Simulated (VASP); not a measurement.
# CaS (Fm-3m) in VASP: single point with LDA

Aim: the single point of CaS with LDA.

Program: VASP 6.6.1. These are calculated values, not measurements. Logs are shortened: lines on timing, memory, paths and dates and some standing lists are left out, and cuts for length are marked.

**1. The cell of the first run**

It takes space group Fm-3m (No. 225, cubic). The conventional cell has a = 5.686 Å, b = 5.686 Å, c = 5.686 Å, α = 90.00°, β = 90.00°, γ = 90.00°. Within 3.7 Å of Ca (site symmetry m-3m) lie 6 S at 2.84 Å. S (site symmetry m-3m) has 6 Ca at 2.84 Å within 3.7 Å.

**2. Single point, LDA**

File INCAR:

```
SYSTEM = CaS
PREC = Accurate
ENCUT = 500
EDIFF = 1E-6
ISMEAR = 0
SIGMA = 0.01
LREAL = .False.
LASPH = .True.
NELM = 120
ALGO = Normal
ISIF = 2
LWAVE = .False.
LCHARG = .True.
LELF = .True.
LVHAR = .True.
NBANDS = 15
GGA_COMPAT = .False.
```

File KPOINTS:

```
regular mesh
0
Gamma
  8 8 8
  0 0 0
```

File POSCAR:

```
CaS
1.0
    0.0000000000      2.8430000000      2.8430000000
    2.8430000000      0.0000000000      2.8430000000
    2.8430000000      2.8430000000      0.0000000000
Ca S
1 1
Direct
    0.0000000000      0.0000000000      0.0000000000
    0.5000000000      0.5000000000      0.5000000000
```

Potentials or basis: VASP PAW LDA potentials, release 64 (Ca_sv, S).

On the command line:

```
$ cat potpaw_LDA.64/Ca_sv/POTCAR potpaw_LDA.64/S/POTCAR > POTCAR
$ mpirun -np 1 vasp_std > vasp.out
```

OUTCAR:

```text
SYSTEM = CaS
   PREC = Accurate
   ENCUT = 500
   EDIFF = 1E-6
   ISMEAR = 0
   LREAL = .False.
   LASPH = .True.
   NELM = 120
   ISIF = 2

 ion  position               nearest neighbor table
   1  0.000  0.000  0.000-   2 2.84   2 2.84   2 2.84   2 2.84   2 2.84   2 2.84
   2  0.500  0.500  0.500-   1 2.84   1 2.84   1 2.84   1 2.84   1 2.84   1 2.84

  LATTYP: Found a face centered cubic cell.
 ALAT       =     5.6860000000

  Lattice vectors:

 A1 = (   0.0000000000,   2.8430000000,   2.8430000000)
 A2 = (   2.8430000000,   0.0000000000,   2.8430000000)
 A3 = (   2.8430000000,   2.8430000000,   0.0000000000)

Analysis of symmetry for initial positions (statically):
=====================================================================
 Subroutine PRICEL returns:
 Original cell was already a primitive cell.

 Routine SETGRP: Setting up the symmetry group for a
 face centered cubic supercell.

 Subroutine GETGRP returns: Found 48 space group operations
 (whereof 48 operations were pure point group operations)
 out of a pool of 48 trial point group operations.

The static configuration has the point symmetry O_h .

Analysis of symmetry for dynamics (positions and initial velocities):
=====================================================================
 Subroutine PRICEL returns:
 Original cell was already a primitive cell.

 Routine SETGRP: Setting up the symmetry group for a
 face centered cubic supercell.

 Subroutine GETGRP returns: Found 48 space group operations
 (whereof 48 operations were pure point group operations)
 out of a pool of 48 trial point group operations.

The dynamic configuration has the point symmetry O_h .

 Subroutine INISYM returns: Found 48 space group operations
 (whereof 48 operations are pure point group operations),
 and found     1 'primitive' translations

----------------------------------------------------------------------------------------

                                     Primitive cell

  volume of cell :      45.9579

  direct lattice vectors                    reciprocal lattice vectors
     0.000000000  2.843000000  2.843000000    -0.175870559  0.175870559  0.175870559
     2.843000000  0.000000000  2.843000000     0.175870559 -0.175870559  0.175870559
     2.843000000  2.843000000  0.000000000     0.175870559  0.175870559 -0.175870559

  length of vectors
     4.020609158  4.020609158  4.020609158     0.304616744  0.304616744  0.304616744

  position of ions in fractional coordinates (direct lattice)
     0.000000000  0.000000000  0.000000000
     0.500000000  0.500000000  0.500000000

  ion indices of the primitive-cell ions
   primitive index   ion index
                 1           1
                 2           2

----------------------------------------------------------------------------------------

 KPOINTS: regular mesh

Automatic generation of k-mesh.
 Grid dimensions read from file:
 generate k-points for:    8    8    8

 Generating k-lattice:

  Cartesian coordinates                     Fractional coordinates (reciprocal lattice)
    -0.021983820  0.021983820  0.021983820     0.125000000  0.000000000  0.000000000
     0.021983820 -0.021983820  0.021983820     0.000000000  0.125000000  0.000000000
     0.021983820  0.021983820 -0.021983820     0.000000000  0.000000000  0.125000000

  Length of vectors
     0.038077093  0.038077093  0.038077093

  Shift w.r.t. Gamma in fractional coordinates (k-lattice)
     0.000000000  0.000000000  0.000000000

 Subroutine IBZKPT returns following result:
 ===========================================

 Found     29 irreducible k-points:

 Following reciprocal coordinates:
            Coordinates               Weight
  0.000000  0.000000  0.000000      1.000000
  0.125000  0.000000  0.000000      8.000000
  0.250000  0.000000  0.000000      8.000000
  0.375000  0.000000  0.000000      8.000000
  0.500000  0.000000  0.000000      4.000000
  0.125000  0.125000  0.000000      6.000000
[... 16 lines left out ...]
  0.500000  0.250000  0.125000     48.000000
 -0.375000  0.250000  0.125000     24.000000
 [... further k-points ...]
   k-points           NKPTS =     29   k-points in BZ     NKDIM =     29   number of bands    NBANDS=     15
   number of dos      NEDOS =    301   number of ions     NIONS =      2
   total plane-waves  NPLWV =  27000
   dimension x,y,z NGX =    30 NGY =   30 NGZ =   30
   dimension x,y,z NGXF=    60 NGYF=   60 NGZF=   60
   ions per type =               1   1
   NGX,Y,Z   is equivalent  to a cutoff of  12.40, 12.40, 12.40 a.u.
   NGXF,Y,Z  is equivalent  to a cutoff of  24.81, 24.81, 24.81 a.u.
 SYSTEM =  CaS
   PREC   = accura    normal or accurate (medium, high low for compatibility)
   ISTART =      0    job   : 0-new  1-cont  2-samecut
   ICHARG =      2    charge: 1-file 2-atom 10-const
   ISPIN  =      1    spin polarized calculation?
   LNONCOLLINEAR =      F non collinear calculations
   LSORBIT =      F    spin-orbit coupling
   LASPH  =      T    aspherical Exc in radial PAW
   ENCUT  =  500.0 eV  36.75 Ry    6.06 a.u.   7.33  7.33  7.33*2*pi/ulx,y,z
   NELM   =    120;   NELMIN=  2; NELMDL= -5     # of ELM steps
   EDIFF  = 0.1E-05   stopping-criterion for ELM
   LREAL  =      F    real-space projection
   EDIFFG = 0.1E-04   stopping-criterion for IOM
   NSW    =      0    number of steps for IOM
   IBRION =     -1    ionic relax: 0-MD 1-quasi-New 2-CG
   NFREE  =      0    steps in history (QN), initial steepest desc. (CG)
   ISIF   =      2    stress and relaxation
   ISYM   =      2    0-nonsym 1-usesym 2-fastsym
   POTIM  = 0.5000    time-step for ionic-motion
   TEBEG  =    0.0;   TEEND  =   0.0 temperature during run
   PSTRESS=    0.0 pullay stress
   NELECT =      16.0000    total number of electrons
   NUPDOWN=      -1.0000    fix difference up-down
   EMIN   =  10.00;   EMAX   =-10.00  energy-range for DOS
   EFERMI =   0.00;   METHOD = LEGACY
   ISMEAR =     0;   SIGMA  =   0.01  broadening in eV -4-tet -1-fermi 0-gaus
   EFERMI_NEDOS =   21; number of points for ismear=-14 and -15
   IALGO  =     38    algorithm
   IMIX   =      4    mixing-type and parameters
     AMIX     =   0.40;   BMIX     =  1.00
     AMIX_MAG =   1.60;   BMIX_MAG =  1.00
  volume/ion in A,a.u.               =      22.98       155.07
  Fermi-wavevector in a.u.,A,eV,Ry     =   1.151670  2.176340 18.045996  1.326343
  Thomas-Fermi vector in A             =   2.288326
   LORBIT       =      0    0 simple, 1 ext, 2 COOP (PROOUT), +10 PAW based schemes
   GGA     = CA    functional components
   LHFCALC =     F    Hartree Fock is set to
   AEXX    =    0.0000 exact exchange contribution
   IVDW    =     0    specifies the selected vdW correction
   LEPSILON=     F    determine dielectric tensor
   LRPA    =     F    only Hartree local field effects (RPA)
 non-spin polarized calculation
 Gauss-broadening in eV      SIGMA  =   0.01
  energy-cutoff  :      500.00
  volume of cell :       45.96
 maximum number of plane-waves:      1211
 NGX is ok and might be reduce to    30

 number of electron      16.0000004 magnetization

 Free energy of the ion-electron system (eV)
  ---------------------------------------------------
  ext. energy  EPLUGINS =         0.00000000
  ---------------------------------------------------
  free energy    TOTEN  =       -11.40185081 eV

  energy without entropy =      -11.40185081  energy(sigma->0) =      -11.40185081

 E-fermi :   2.6621     XC(G=0):  -9.7174

 val. band max:        2.5930471636   @ k =   0.0000   0.0000   0.0000
 cond. band min:       4.7233292814   @ k =   0.5000   0.5000   0.0000
 fundamental gap:      2.1302821178
 Fermi energy:         2.6621213472

 k-point     1 :       0.0000    0.0000    0.0000
  band No.  band energies     occupation
      1     -36.1293      2.00000
      2     -17.4079      2.00000
      3     -17.4079      2.00000
      4     -17.4079      2.00000
      5      -8.7152      2.00000
      6       2.5930      2.00000
      7       2.5930      2.00000
      8       2.5930      2.00000
      9       6.5057      0.00000
     10       6.5550      0.00000
     11       6.5550      0.00000
     12       6.5550      0.00000
     13       7.2002      0.00000
     14       7.2002      0.00000
     15      13.2384      0.00000

 k-point     2 :       0.1250    0.0000    0.0000
  band No.  band energies     occupation
      1     -36.1274      2.00000
      2     -17.4354      2.00000
      3     -17.4100      2.00000
      4     -17.4100      2.00000
      5      -8.6025      2.00000
      6       1.8986      2.00000
      7       2.3548      2.00000
      8       2.3548      2.00000
      9       6.5436      0.00000
     10       6.7884      0.00000
     11       6.7884      0.00000
     12       7.3116      0.00000
     13       7.6207      0.00000
     14       7.6207      0.00000
     15      13.4297      0.00000

 k-point     3 :       0.2500    0.0000    0.0000
  band No.  band energies     occupation
      1     -36.1229      2.00000
      2     -17.5005      2.00000
      3     -17.4151      2.00000
      4     -17.4151      2.00000
      5      -8.3163      2.00000
      6       0.6983      2.00000
      7       1.8916      2.00000
      8       1.8916      2.00000
      9       6.6744      0.00000
     10       7.3776      0.00000
     11       7.3776      0.00000
     12       8.6585      0.00000
     13       8.6585      0.00000
     14       8.6754      0.00000
     15      12.8345      0.00000
[... 343 lines left out ...]
 k-point    23 :       0.5000    0.2500    0.1250
  band No.  band energies     occupation
      1     -36.1160      2.00000
      2     -17.5425      2.00000
      3     -17.4585      2.00000
      4     -17.4314      2.00000
      5      -7.9877      2.00000
      6       0.0114      2.00000
      7       1.2376      2.00000
      8       1.4740      2.00000
      9       6.7189      0.00000
     10       8.2943      0.00000
     11       8.5778      0.00000
     12       8.7188      0.00000
     13       9.3595      0.00000
     14      10.9011      0.00000
     15      11.2523      0.00000

 k-point    24 :      -0.3750    0.2500    0.1250
  band No.  band energies     occupation
      1     -36.1145      2.00000
      2     -17.5561      2.00000
      3     -17.4619      2.00000
      4     -17.4364      2.00000
      5      -7.9052      2.00000
      6      -0.1236      2.00000
      7       1.0455      2.00000
      8       1.3828      2.00000
      9       7.3961      0.00000
     10       7.7176      0.00000
     11       8.8733      0.00000
     12       9.2098      0.00000
     13       9.5076      0.00000
     14      10.4703      0.00000
     15      11.7588      0.00000

 [... further k-points ...]
[... 5 lines left out ...]
  --------------------------------------------------------------------------------------
  -------------------------------------------------------------------------------------
  Total       -1.0461688     -1.0461688     -1.0461688     -0.0000000      0.0000000      0.0000000
  in kB      -36.4713455    -36.4713455    -36.4713455     -0.0000000      0.0000000      0.0000000
  external PRESSURE =     -36.4713455 kB  Pullay stress =       0.0000000 kB

 VOLUME and BASIS-vectors are now :
 -----------------------------------------------------------------------------
  energy-cutoff  :      500.00
  volume of cell :       45.96
      direct lattice vectors                 reciprocal lattice vectors
     0.000000000  2.843000000  2.843000000    -0.175870559  0.175870559  0.175870559
     2.843000000  0.000000000  2.843000000     0.175870559 -0.175870559  0.175870559
     2.843000000  2.843000000  0.000000000     0.175870559  0.175870559 -0.175870559

 POSITION                                       TOTAL-FORCE (eV/Angst)
 -----------------------------------------------------------------------------------
      0.00000      0.00000      0.00000         0.000000      0.000000     -0.000000
      2.84300      2.84300      2.84300        -0.000000     -0.000000      0.000000
 -----------------------------------------------------------------------------------
    total drift:                               -0.000000      0.000000      0.000000

  FREE ENERGIE OF THE ION-ELECTRON SYSTEM (eV)
  ---------------------------------------------------
  free  energy   TOTEN  =       -11.4018508102 eV

  energy  without entropy=      -11.4018508102  energy(sigma->0) =      -11.40185081
```

Run time: 16 s. Hardware: 1 thread of AMD EPYC 7R43 (Zen 3), shared host; peak memory 0.12 GiB.

What came out:

```
Free energy            : -11.4019 eV
Pressure               : -3.6 GPa
Band gap on the k mesh : 2.13 eV (least direct gap 2.95 eV)
```

Caveat: the cell stands under tension.
